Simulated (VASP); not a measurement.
Si2Mo3 (an interface model), 10 atoms in the cell. The cell holds layers of an interface, 10 atoms: a = 3.217 Å, b = 3.217 Å, c = 25.770 Å, α = 90.00°, β = 90.00°, γ = 90.00°. 

* Program: VASP 6.6.1
* Task: single point
* Functional: PBE
* Dispersion: D3(BJ)
* Potentials or basis: VASP PAW PBE potentials, release 64 (Si, Mo_sv)
* Cutoff: 400 eV
* k mesh: 10 × 10 × 1
* Occupations: methfessel-paxton, width 0.1 eV
* Spin: no spin polarisation
* Dipole correction: yes
* Further INCAR settings: ALGO = Normal; EDIFF = 1e-06; NBANDS = 61; NELMDL = -8

Potentials or basis: VASP PAW PBE potentials, release 64 (Si, Mo_sv).

Launch:

```sh
$ cat potpaw_PBE.64/Si/POTCAR potpaw_PBE.64/Mo_sv/POTCAR > POTCAR
$ mpirun -np 1 vasp_std > vasp.out
```

Hardware: 1 thread of Intel Xeon 8259CL, on a shared host.

Q: How long does it take, and how much memory?

A: Run time: 22 min on 1 thread of Intel Xeon 8259CL, with other jobs on the host, peak memory 0.41 GiB. Counts: scf iterations 38, k points 21.
